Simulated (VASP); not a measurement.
# Si48C47 (a cell with a defect) in VASP: single point with r2SCAN

Aim: the single point of Si48C47 (a cell with a defect) with r2SCAN.

Everything below comes from runs of VASP 6.6.1. Logs are shortened: lines on timing, memory, paths and dates and some standing lists are left out, and cuts for length are marked.

## Step 1: The cell of the first run

The cell holds a defect, 95 atoms: a = 9.234 Å, b = 10.663 Å, c = 10.076 Å, α = 90.00°, β = 90.00°, γ = 90.00°.

## Step 2: Single point, r2SCAN, collinear spin

Contents of POSCAR:

```
Si48C47
1.0
    9.2342040000      0.0000000000      0.0000000000
    0.0000000000     10.6627400000      0.0000000000
    0.0000000000      0.0000000000     10.0759470000
Si C
48 47
Direct
    0.0002420000      0.9999760000      0.4998800000
    0.3342640000      0.0007520000      0.4997230000
    0.1678030000      0.2505720000      0.4994200000
    0.0004640000      0.4997620000      0.4996320000
    0.6661460000      0.0009650000      0.4997840000
    0.4999370000      0.2601360000      0.4983820000
    0.3440420000      0.4944740000      0.4980150000
    0.1675750000      0.7485260000      0.4996740000
    0.8324830000      0.2506690000      0.4994870000
    0.6568780000      0.4949160000      0.4983970000
    0.5002690000      0.7487480000      0.4993960000
    0.8330400000      0.7487650000      0.4997440000
    0.0000010000      0.1669630000      0.2505620000
    0.3336800000      0.1668260000      0.2507610000
    0.1669790000      0.4168110000      0.2508050000
    0.0000700000      0.6662990000      0.2501120000
    0.6663510000      0.1669850000      0.2508190000
    0.4997660000      0.4167290000      0.2571240000
    0.3334330000      0.6661480000      0.2505670000
    0.1667990000      0.9164930000      0.2504870000
    0.8329380000      0.4168100000      0.2509230000
    0.6666800000      0.6662550000      0.2506800000
    0.5000670000      0.9164890000      0.2503340000
    0.8333150000      0.9165600000      0.2505090000
    0.1668910000      0.0835030000      0.7498230000
    0.0000760000      0.3333070000      0.7497230000
    0.5000350000      0.0838350000      0.7494720000
    0.3339590000      0.3335660000      0.7500940000
    0.1672300000      0.5826960000      0.7490790000
    0.0001040000      0.8330430000      0.7497070000
    0.8332130000      0.0835120000      0.7498400000
    0.6660910000      0.3335840000      0.7501760000
    0.5000820000      0.5825310000      0.7499930000
    0.3335700000      0.8331320000      0.7497180000
    0.8330550000      0.5828170000      0.7493600000
    0.6665560000      0.8331750000      0.7497490000
    0.0000340000      0.9999320000      0.0000970000
    0.3335410000      0.9998400000      0.0001060000
    0.1667860000      0.2500860000      0.0002740000
    0.0000070000      0.5000990000      0.0000560000
    0.6665080000      0.9999010000      0.0001660000
    0.4999860000      0.2503020000      0.0007350000
    0.3336370000      0.4997820000      0.0004790000
    0.1666790000      0.7496230000      0.9999500000
    0.8332350000      0.2500970000      0.0003190000
    0.6662960000      0.4997500000      0.0007290000
    0.5000450000      0.7496840000      0.0001520000
    0.8334320000      0.7496600000      0.0000300000
    0.0000980000      0.0000640000      0.1876280000
    0.3333430000      0.9998600000      0.1874810000
    0.1667870000      0.2499500000      0.1874080000
    0.9999810000      0.4997110000      0.1873590000
    0.6668410000      0.9999490000      0.1875520000
    0.5000370000      0.2497310000      0.1877810000
    0.3330360000      0.5001060000      0.1874010000
    0.1667550000      0.7499890000      0.1873710000
    0.8333800000      0.2499780000      0.1874470000
    0.6669590000      0.5000980000      0.1878030000
    0.5000970000      0.7498960000      0.1873080000
    0.8335250000      0.7500330000      0.1874250000
    0.0000000000      0.9999310000      0.6875570000
    0.3333690000      0.9999420000      0.6873480000
    0.1668830000      0.2500240000      0.6873830000
    0.0001320000      0.4998280000      0.6871590000
    0.6666210000      0.9999540000      0.6873800000
    0.4999610000      0.2500930000      0.6886870000
    0.3337560000      0.4996270000      0.6883140000
    0.1667720000      0.7497540000      0.6872590000
    0.8330400000      0.2500730000      0.6874550000
    0.6665470000      0.4997760000      0.6886920000
    0.5000180000      0.7495970000      0.6873090000
    0.8332620000      0.7497920000      0.6873270000
    0.0000500000      0.1667870000      0.4385360000
    0.3338760000      0.1667940000      0.4379280000
    0.1676810000      0.4168020000      0.4379100000
    0.0003390000      0.6663330000      0.4379710000
    0.6662590000      0.1671740000      0.4380110000
    0.3338670000      0.6657020000      0.4377780000
    0.1670300000      0.9162790000      0.4384440000
    0.8330510000      0.4168410000      0.4381210000
    0.6667830000      0.6660830000      0.4378750000
    0.5002070000      0.9163420000      0.4382670000
    0.8334300000      0.9164410000      0.4384680000
    0.1667400000      0.0832360000      0.9380350000
    0.0000210000      0.3332530000      0.9379400000
    0.5000090000      0.0829420000      0.9381250000
    0.3332610000      0.3331780000      0.9384770000
    0.1664940000      0.5833330000      0.9376820000
    0.0000510000      0.8333200000      0.9378910000
    0.8333360000      0.0832670000      0.9380690000
    0.6667760000      0.3331770000      0.9385840000
    0.5000510000      0.5833140000      0.9383820000
    0.3333470000      0.8331520000      0.9378840000
    0.8335490000      0.5833140000      0.9379670000
    0.6667760000      0.8332020000      0.9379620000
```

Contents of INCAR.step1:

```
SYSTEM = Si48C47
PREC     = Accurate       ! precision mode
ENCUT    = 520            ! plane-wave cutoff, eV
ISMEAR   = -1             ! smearing method
SIGMA    = 0.05           ! smearing width, eV
LREAL    = Auto         
LASPH    = .TRUE.         ! aspherical terms in the spheres
NELM     = 150            ! most SCF steps
ISPIN    = 2              ! spin polarisation
MAGMOM   = 0 0 0 0 0 0.75 0.75 0 0 0.75 0 0 0 0 0 0 0 0.75 0 0 0 0 0 0 0 0 0 0 0 0 0 0 0 0 0 0 0 0 0 0 0 0 0 0 0 0 0 0 0 0 0 0 0 0 0 0 0 0 0 0 0 0 0 0 0 0 0 0 0 0 0 0 0 0 0 0 0 0 0 0 0 0 0 0 0 0 0 0 0 0 0 0 0 0 0 ! initial moments
NELECT   = 381.0        
ISYM     = 0            
NBANDS   = 247            ! bands
GGA      = PE             ! functional
ALGO     = Normal         ! electronic algorithm
EDIFF    = 1E-4           ! SCF threshold, eV
LWAVE    = .TRUE.         ! write WAVECAR
LCHARG   = .FALSE.        ! write CHGCAR
LUSENCCL = .FALSE.
```

Contents of INCAR.step2:

```
SYSTEM = Si48C47
PREC     = Accurate       ! precision mode
ENCUT    = 520            ! plane-wave cutoff, eV
EDIFF    = 1E-6           ! SCF threshold, eV
ISMEAR   = -1             ! smearing method
SIGMA    = 0.05           ! smearing width, eV
LREAL    = Auto         
LASPH    = .TRUE.         ! aspherical terms in the spheres
NELM     = 150            ! most SCF steps
ALGO     = Normal         ! electronic algorithm
ISIF     = 2              ! what is computed and relaxed
LWAVE    = .FALSE.        ! write WAVECAR
LCHARG   = .FALSE.        ! write CHGCAR
ISPIN    = 2              ! spin polarisation
MAGMOM   = 0 0 0 0 0 0.75 0.75 0 0 0.75 0 0 0 0 0 0 0 0.75 0 0 0 0 0 0 0 0 0 0 0 0 0 0 0 0 0 0 0 0 0 0 0 0 0 0 0 0 0 0 0 0 0 0 0 0 0 0 0 0 0 0 0 0 0 0 0 0 0 0 0 0 0 0 0 0 0 0 0 0 0 0 0 0 0 0 0 0 0 0 0 0 0 0 0 0 0 ! initial moments
LORBIT   = 11             ! projections on sites
METAGGA  = R2SCAN         ! meta-GGA
LMIXTAU  = .TRUE.       
NELECT   = 381.0        
ISYM     = 0            
NBANDS   = 247            ! bands
ISTART   = 1            
LUSENCCL = .FALSE.
```

Contents of KPOINTS:

```
Automatic mesh
0
Gamma
  1 1 1
  0.25 0.25 0.25
```

Potentials or basis: VASP PAW PBE potentials, release 64 (Si, C).

Run with:

```console
$ cat potpaw_PBE.64/Si/POTCAR potpaw_PBE.64/C/POTCAR > POTCAR
$ cp INCAR.step1 INCAR
$ mpirun -np 1 vasp_std > vasp.out
$ cp INCAR.step2 INCAR
$ mpirun -np 1 vasp_std > vasp.out
```

OUTCAR:

```text
SYSTEM = Si48C47
   PREC = Accurate
   ENCUT = 520
   EDIFF = 1E-6
   ISMEAR = -1
   LREAL = Auto
   LASPH = .TRUE.
   NELM = 150
   ISIF = 2
   ISPIN = 2
   LORBIT = 11
   METAGGA = R2SCAN
   NELECT = 381.0
   ISYM = 0
   ISTART = 1

 ion  position               nearest neighbor table
   1  0.000  1.000  0.500-  73 1.88  83 1.88  79 1.88  61 1.89  20 3.08  24 3.08  13 3.08  25 3.08
                            30 3.08   2 3.08  31 3.08   5 3.09   3 3.09   9 3.09  12 3.09   8 3.09
   2  0.334  0.001  0.500-  74 1.88  82 1.88  62 1.89  79 1.89   5 3.06  14 3.07   3 3.08  27 3.08
                            23 3.08  20 3.08   1 3.08  25 3.09  34 3.09  11 3.09   8 3.10
   3  0.168  0.251  0.499-  75 1.88  74 1.88  73 1.89  63 1.89   7 3.07   6 3.07  15 3.07  14 3.07
                             4 3.07   2 3.08  13 3.08  28 3.08   1 3.09  26 3.09  25 3.09   9 3.10
   4  0.000  0.500  0.500-  76 1.88  75 1.89  80 1.89  64 1.89   8 3.07  15 3.07  12 3.07   3 3.07
                            21 3.07   9 3.08  29 3.08  16 3.08  26 3.08  35 3.08
   5  0.666  0.001  0.500-  77 1.88  82 1.88  65 1.89  83 1.89   2 3.06  17 3.07   9 3.07  27 3.08
                            23 3.08  24 3.08  31 3.08   1 3.09  36 3.09  11 3.09  12 3.10
   6  0.500  0.260  0.498-  66 1.92  77 1.93  74 1.93   7 2.88  10 2.89  18 2.95  28 3.07  32 3.07
                             3 3.07   9 3.07  17 3.09  14 3.09
   7  0.344  0.494  0.498-  67 1.92  75 1.92  78 1.93   6 2.88  10 2.89  18 2.94  28 3.07  33 3.07
                             3 3.07  11 3.07  15 3.09  19 3.09
   8  0.168  0.749  0.500-  78 1.88  76 1.88  68 1.89  79 1.89   4 3.07  19 3.07  11 3.07  29 3.07
                            16 3.08  34 3.08  20 3.08  12 3.09  30 3.09   1 3.09   2 3.10
   9  0.832  0.251  0.499-  80 1.88  77 1.88  73 1.89  69 1.89  21 3.07  10 3.07  17 3.07   6 3.07
                             5 3.07   4 3.08  13 3.08  32 3.09  26 3.09  31 3.09   1 3.09   3 3.10
  10  0.657  0.495  0.498-  70 1.92  80 1.93  81 1.93   7 2.89   6 2.89  18 2.95  33 3.07  32 3.07
                             9 3.07  11 3.07  21 3.09  22 3.09
  11  0.500  0.749  0.499-  81 1.88  78 1.88  82 1.89  71 1.89  22 3.07  10 3.07   7 3.07  19 3.07
                             8 3.07  12 3.07  23 3.08  33 3.08  36 3.09  34 3.09   2 3.09   5 3.09
  12  0.833  0.749  0.500-  81 1.88  76 1.88  72 1.89  83 1.89  22 3.07   4 3.07  11 3.07  35 3.08
                            16 3.08  24 3.08  36 3.09  30 3.09   8 3.09   1 3.09   5 3.10
  13  0.000  0.167  0.251-  57 1.89  51 1.89  49 1.89  73 1.89  15 3.08  21 3.08   9 3.08   1 3.08
[... 116 lines left out ...]
  94  0.834  0.583  0.938-  48 1.88  40 1.88  46 1.89  35 1.90
  95  0.667  0.833  0.938-  41 1.88  48 1.88  47 1.89  36 1.90

IMPORTANT INFORMATION: All symmetrisations will be switched off!
NOSYMM: (Re-)initialisation of all symmetry stuff for point group C_1.

----------------------------------------------------------------------------------------

                                     Primitive cell

  volume of cell :     992.0971

  direct lattice vectors                    reciprocal lattice vectors
     9.234204000  0.000000000  0.000000000     0.108293037  0.000000000  0.000000000
     0.000000000 10.662740000  0.000000000     0.000000000  0.093784524  0.000000000
     0.000000000  0.000000000 10.075947000     0.000000000  0.000000000  0.099246254

  length of vectors
     9.234204000 10.662740000 10.075947000     0.108293037  0.093784524  0.099246254

  position of ions in fractional coordinates (direct lattice)
     0.000242000  0.999976000  0.499880000
[... 301 lines left out ...]
  band No.  band energies     occupation
      1      -8.0240      1.00000
      2      -7.4759      1.00000
      3      -7.3922      1.00000
      4      -7.2786      1.00000
      5      -6.8521      1.00000
      6      -6.7544      1.00000
[... 809 lines left out ...]
    201      12.1403      0.00000
    202      12.1727      0.00000
 Fermi energy:        10.1260354884

 spin component 2

 k-point     1 :       0.2500    0.2500    0.2500
  band No.  band energies     occupation
      1      -8.0027      1.00000
      2      -7.4547      1.00000
      3      -7.3679      1.00000
      4      -7.2529      1.00000
      5      -6.8263      1.00000
      6      -6.7311      1.00000
[... 809 lines left out ...]
    201      12.2203      0.00000
    202      12.2584      0.00000
 [bands above 202 left out]

------------------------ aborting loop because EDIFF is reached ----------------------------------------

  FORCE on cell =-STRESS in cart. coord.  units (eV):
  Direction    XX          YY          ZZ          XY          YZ          ZX
  --------------------------------------------------------------------------------------
  -------------------------------------------------------------------------------------
  Total        6.6371317      7.6067509     11.2325795      0.0187551     -0.0980037      0.1123451
  in kB       10.7185703     12.2844472     18.1399433      0.0302883     -0.1582702      0.1814307
  external PRESSURE =      13.7143203 kB  Pullay stress =       0.0000000 kB

 VOLUME and BASIS-vectors are now :
 -----------------------------------------------------------------------------
  energy-cutoff  :      520.00
  volume of cell :      992.10
      direct lattice vectors                 reciprocal lattice vectors
     9.234204000  0.000000000  0.000000000     0.108293037  0.000000000  0.000000000
     0.000000000 10.662740000  0.000000000     0.000000000  0.093784524  0.000000000
     0.000000000  0.000000000 10.075947000     0.000000000  0.000000000  0.099246254

 POSITION                                       TOTAL-FORCE (eV/Angst)
 -----------------------------------------------------------------------------------
      0.00223     10.66248      5.03676        -0.005689      0.005323      0.002422
      3.08666      0.00802      5.03518        -0.014228      0.005564      0.007937
      1.54953      2.67178      5.03213        -0.005738      0.000350     -0.008312
      0.00428      5.32883      5.03427        -0.024262     -0.040945     -0.013301
      6.15133      0.01029      5.03580        -0.006450     -0.001192     -0.007383
      4.61652      2.77376      5.02167         0.006428     -0.000515      0.029846
[... 87 lines left out ...]
      7.69716      6.21973      9.45091        -0.004660      0.004774      0.008541
      6.15715      8.88422      9.45086         0.000571      0.001276      0.004413
 -----------------------------------------------------------------------------------
    total drift:                                0.008492     -0.031036     -0.010911

  FREE ENERGIE OF THE ION-ELECTRON SYSTEM (eV)
  ---------------------------------------------------
  free  energy   TOTEN  =      -902.5716349376 eV

  energy  without entropy=     -902.5713934827  energy(sigma->0) =     -902.57151421

 total charge

# of ion       s       p       d       tot
------------------------------------------
    1        0.704   0.980   0.000   1.684
    2        0.705   0.978   0.000   1.683
    3        0.706   0.979   0.000   1.685
    4        0.706   0.976   0.000   1.682
    5        0.705   0.977   0.000   1.682
    6        0.722   0.895   0.000   1.617
[... 87 lines left out ...]
   94        0.852   1.714   0.000   2.566
   95        0.851   1.716   0.000   2.567
--------------------------------------------------
tot         73.900 127.220   0.000 201.120

 magnetization (x)

# of ion       s       p       d       tot
------------------------------------------
    1        0.001   0.002   0.000   0.003
    2        0.003   0.006   0.000   0.009
    3        0.001   0.000   0.000   0.001
    4        0.007   0.013   0.000   0.020
    5        0.003   0.006   0.000   0.010
    6        0.059   0.126   0.000   0.185
[... 87 lines left out ...]
   94        0.003   0.011   0.000   0.014
   95        0.000   0.000   0.000   0.000
--------------------------------------------------
tot          0.380   0.963   0.000   1.342
```

It took 16 min on 1 × NVIDIA H100 80GB with 1 thread of AMD EPYC 7R13 (Zen 3), shared host; peak memory 2.8 GiB.

Results:

| Quantity | Value |
| --- | --- |
| Free energy | -902.5716 eV |
| Largest force | 0.100 eV/Å |
| Net moment | 3.00 μB per cell |
| Site moments | Si +0.00, +0.01, +0.02, +0.18, -0.00 (each value once); C -0.00, +0.00, +0.03, +0.04, +0.01 (each value once) μB |
| Valence electrons inside the program's atomic spheres | Si 1.68, 1.69, 1.62, 1.64 (each value once); C 2.56, 2.57, 2.55 (each value once) |

Forces on the atoms (eV/Å):
```
Si  -0.006  0.005  0.002
Si  -0.014  0.006  0.008
Si  -0.006  0.000 -0.008
Si  -0.024 -0.041 -0.013
Si  -0.006 -0.001 -0.007
Si   0.006 -0.001  0.030
Si   0.002  0.009  0.047
Si   0.024  0.022  0.004
Si  -0.009 -0.002  0.004
Si   0.000 -0.007  0.037
Si  -0.018  0.003 -0.004
Si  -0.023  0.000  0.003
Si   0.016 -0.002 -0.005
Si   0.020  0.013  0.003
Si   0.026  0.002 -0.007
Si   0.013 -0.010 -0.003
Si  -0.004  0.001  0.006
Si   0.027 -0.006 -0.059
Si   0.020 -0.020  0.012
Si   0.005  0.006 -0.005
Si   0.014  0.004  0.008
Si   0.006 -0.027  0.005
Si   0.007 -0.004 -0.003
Si   0.016  0.005 -0.004
Si  -0.009  0.000 -0.005
Si  -0.014 -0.010 -0.011
Si  -0.008  0.023  0.005
Si   0.006 -0.002 -0.005
Si   0.024 -0.002  0.019
Si  -0.013 -0.005 -0.003
Si  -0.008  0.006 -0.002
Si  -0.018  0.000 -0.006
Si  -0.007 -0.010  0.001
Si  -0.007 -0.011 -0.015
Si  -0.022 -0.016 -0.002
Si  -0.011 -0.016 -0.011
Si   0.003  0.004  0.002
Si  -0.002  0.002  0.002
Si   0.010  0.004  0.004
Si   0.011 -0.006  0.002
Si   0.008  0.001 -0.001
Si   0.003 -0.007  0.019
Si  -0.003 -0.003  0.015
Si   0.007  0.002 -0.004
Si   0.001  0.005  0.001
Si   0.015 -0.001  0.014
Si   0.004 -0.007  0.001
Si  -0.003  0.002 -0.003
C   -0.007 -0.006 -0.005
C   -0.008 -0.008 -0.001
C   -0.024 -0.005 -0.003
C    0.000  0.012 -0.005
C   -0.012 -0.007  0.000
C   -0.013 -0.063 -0.052
C   -0.056  0.025 -0.026
C   -0.020  0.000 -0.005
C   -0.006 -0.001 -0.003
C    0.024  0.025 -0.052
C   -0.006  0.012 -0.010
C   -0.009  0.003  0.002
C    0.015 -0.003 -0.011
C    0.020 -0.007  0.002
C    0.012  0.005  0.000
C   -0.003  0.005 -0.004
C    0.008  0.000  0.002
C    0.018 -0.019  0.045
C   -0.025  0.030  0.072
C    0.007 -0.002 -0.008
C    0.022 -0.001  0.000
C    0.027  0.014  0.031
C    0.014  0.002 -0.002
C    0.033  0.004 -0.005
C    0.013 -0.007 -0.010
C   -0.057 -0.019 -0.012
C   -0.085 -0.036 -0.012
C   -0.021  0.026  0.000
C    0.060 -0.064 -0.017
C   -0.016  0.097 -0.018
C   -0.010  0.003 -0.016
C    0.052 -0.007 -0.029
C    0.009  0.046 -0.022
C    0.005  0.019 -0.005
C   -0.004  0.001 -0.012
C    0.001  0.003  0.010
C    0.000 -0.004  0.012
C    0.003  0.008 -0.002
C   -0.010  0.004  0.010
C   -0.001 -0.003  0.029
C    0.003 -0.005  0.013
C   -0.001  0.000  0.010
C    0.003  0.006  0.009
C   -0.007  0.002  0.013
C   -0.003  0.005  0.011
C   -0.005  0.005  0.009
C    0.001  0.001  0.004
```

Levels at points of the mesh, in eV from the Fermi level:
Spin up:
```
           k point  band 189  band 190  band 191  band 192  band 193  band 194  band 195  band 196
(0.25, 0.25, 0.25)     -2.42     -0.72     -0.48     -0.43      0.92      1.09      1.18      1.29
```
Spin down:
| k point | band 185 | band 186 | band 187 | band 188 | band 189 | band 190 | band 191 | band 192 | band 193 | band 194 |
| --- | --- | --- | --- | --- | --- | --- | --- | --- | --- | --- |
| (0.25, 0.25, 0.25) | -2.83 | -2.75 | -2.73 | -2.55 | -2.37 | 0.42 | 0.73 | 0.77 | 0.98 | 1.19 |

Caveat: the cell carries a net charge on a neutralising background, which shifts energy and pressure; the cell is charged against a uniform background, so pressure and absolute levels hang on convention; the PAW data sets were made with another functional, which shifts forces and pressure a little.
